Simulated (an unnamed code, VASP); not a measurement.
# TiSi3 in VASP and in the unnamed code

File POSCAR:

```
TiSi3
1.0
    0.0000000000     -3.0964715711      3.0964715711
    3.0964715711     -3.0964715711      0.0000000000
    3.0964715711      0.0000000000      3.0964715711
Si Ti
3 1
Direct
    0.0000000000      0.0000000000      0.0000000000
    0.2500000000      0.2500000000      0.2500000000
    0.5000000000      0.5000000000      0.5000000000
    0.7500000000      0.7500000000      0.7500000000
```

INCAR.step1

```
SYSTEM = TiSi3
  PREC = Accurate
  ENCUT = 600
  ISMEAR = 0
  SIGMA = 0.1
  LREAL = .FALSE.
  LASPH = .TRUE.
  NELM = 80
  GGA = PE
  ALGO = Normal
  EDIFF = 1E-4
  LWAVE = .TRUE.
  LCHARG = .FALSE.
```

File INCAR.step2:

```
SYSTEM = TiSi3
  PREC = Accurate
  ENCUT = 600
  EDIFF = 1E-6
  ISMEAR = 0
  SIGMA = 0.1
  LREAL = .FALSE.
  LASPH = .TRUE.
  NELM = 80
  ALGO = Normal
  ISIF = 3
  LWAVE = .FALSE.
  LCHARG = .FALSE.
  METAGGA = R2SCAN
  LMIXTAU = .TRUE.
  IBRION = 2
  NSW = 80
  EDIFFG = -0.015
  ISTART = 1
```

The input KPOINTS:

```
Automatic mesh
0
G
  12 12 12
  0 0 0
```

Input for the unnamed code:

```yaml
crystal:
  lattice:
    - [0.0, -3.0964715711, 3.0964715711]
    - [3.0964715711, -3.0964715711, 0.0]
    - [3.0964715711, 0.0, 3.0964715711]
  atoms:
    - { symbol: Si, position: [0.0, 0.0, 0.0] }
    - { symbol: Si, position: [0.25, 0.25, 0.25] }
    - { symbol: Si, position: [0.5, 0.5, 0.5] }
    - { symbol: Ti, position: [0.75, 0.75, 0.75] }
basis:
  ecutwfc: 500
kpoints:
  mp_grid: { grid: [12, 12, 12] }
hamiltonian:
  xc: r2scan
scf:
  occupations: { method: gaussian, width: 0.1 }
output:
  forces: true
  stress: true
  eigenvalues: true
  write_density: true
  write_potential: true
  elf: true
  volumetric_format: npy
relax:
  adjacent_minimum: "off"
  f_tol: 0.015
  max_steps: 60
  cell: { stress_tol: 0.15 }
```

Alike in both runs: task relaxation of cell and atoms; functional r2SCAN; k mesh 12 × 12 × 12; occupations gaussian, width 0.1 eV; no spin polarisation.

```csv
,VASP,unnamed code
version,VASP 6.6.1,unnamed code
potentials or method,"VASP PAW PBE potentials, release 64 (Si, Ti_sv)","scalar-relativistic, plane waves, PAW"
plane-wave cutoff (eV),600,500
valence electrons in the cell,24,24
```

```csv
,VASP,unnamed code,unnamed code less VASP
"gap on the k mesh at the Fermi level, each at its own relaxed structure (eV)",none,none,-
relaxed volume (Å³/atom),14.80,14.78,-0.021
relaxed length of the cell vector where the two differ most in proportion (Å),4.375,4.373,-0.0020
```

VASP's potentials were made for PBE, not for r2SCAN. A gap of «none» marks a metal or a gap that the smearing closes.

Time and hardware:

|  | VASP | unnamed code |
| --- | --- | --- |
| wall time | not given | 58 s |
| run on | 1 core | 1 thread |
| processor | virtual AMD Turin | Intel Xeon at 2.5 GHz (Skylake/Cascade Lake) |
| launch command | `mpirun -np 1 vasp_std > vasp.out` | `dft run input.yaml --threads 1 --pin off --max-ram 2560MiB --backend cpu --events-out ev --progress --plain --runs-dir out` |

Each time is that of a single run on a shared host, so it is rough. The unnamed code's time covers its whole relaxation, of 3 steps. The unnamed code was a development build.
